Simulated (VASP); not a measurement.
As:

```
CELL_PARAMETERS angstrom
3.61123 0.00000 0.00000
-1.80562 3.12742 0.00000
0.00000 0.00000 5.38052
ATOMIC_POSITIONS crystal
As 0.33333 0.66667 0.87092
As 0.66667 0.33333 0.12908
```

Base run:

* Program: VASP 6.6.1
* Functional: PBEsol
* Potentials or basis: VASP PAW PBE potentials, release 64 (As)
* Cutoff: 500 eV
* k mesh: 12 × 12 × 6
* Occupations: gaussian, width 0.02 eV
* Spin: no spin polarisation

Its results: band gap on the k mesh 0.66 eV (least direct gap 1.06 eV); pressure -1.7 GPa; largest force 0.088 eV/Å.

Q: The run is repeated on the same cell with these changes: functional from PBEsol to PBE. What comes out?

A: Band gap on the k mesh 0.75 eV (least direct gap 1.15 eV); pressure 0.3 GPa; largest force 0.093 eV/Å.

PBE binds less tightly than PBEsol, so the same cell stands under more pressure.

Caveats: this functional lacks dispersion, which binds layers or chains, so the pressure and a relaxed spacing across them are unreliable; the PAW data sets were made with another functional, which shifts forces and pressure a little (at least some runs).

A k mesh can miss the band edges.

Wall times with 2 atoms in the input: PBEsol single point, 42 s; PBE single point, 42 s. They ran on one MPI rank of Intel Xeon 8481C. Launch command: `mpirun -np 1 vasp_std > vasp.out`. The times give a sense of scale, and aren't a controlled comparison. The hosts were shared with other jobs, which can slow a run.
